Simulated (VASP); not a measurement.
Set up this calculation in VASP 6.6.1, as the native input.

- Task: single point
- Functional: PBE
- Potentials or basis: VASP PAW PBE potentials, release 64 (Ru_pv)
- Cutoff: 500 eV
- k mesh: 8 × 8 × 8
- Occupations: fermi-dirac, width 0.1 eV
- Spin: collinear spin, ferromagnetic start
- Starting moments: [-0.97] μB
- Dipole correction: no
- Further INCAR settings: ALGO = Normal; EDIFF = 1e-06; NBANDS = 17

The structure of Ru lies in POSCAR:

```
Ru
1.0
   -1.5876660000      1.5876660000      1.5876660000
    1.5876660000     -1.5876660000      1.5876660000
    1.5876660000      1.5876660000     -1.5876660000
Ru
1
Direct
    0.0000000000      0.0000000000      0.0000000000
```

This isn't the form of Ru at room conditions, which is hcp.

The input as run:

INCAR

```
PREC = Accurate
ENCUT = 500
EDIFF = 1E-6
ISMEAR = -1
SIGMA = 0.1
LREAL = False
LASPH = True
NELM = 200
ALGO = Normal
ISIF = 2
LWAVE = False
LCHARG = True
ISPIN = 2
MAGMOM = -0.97
LORBIT = 11
LMAXMIX = 4
GGA = PE
LELF = True
LVHAR = True
NBANDS = 17
GGA_COMPAT = False
```

KPOINTS

```
regular mesh
0
Gamma
  8 8 8
```

Potentials or basis: VASP PAW PBE potentials, release 64 (Ru_pv).

Command:

```console
$ cat potpaw_PBE.64/Ru_pv/POTCAR > POTCAR
$ mpirun -np 1 vasp_std > vasp.out
```

Results of the run:

| Quantity | Value |
| --- | --- |
| Pressure | -22.1 GPa |
| Net moment | -0.79 μB per cell |
| Site moments | Ru -0.79 μB |
| Valence electrons inside the program's atomic spheres | Ru 12.40 |

Caveat: the cell stands under tension; an empty level that is flat over the whole mesh can mark a ghost state of the potentials, or a narrow d or f band.

Run time: 17 s on 1 thread of Intel Xeon 8481C, with other jobs on the host, peak memory 0.14 GiB.
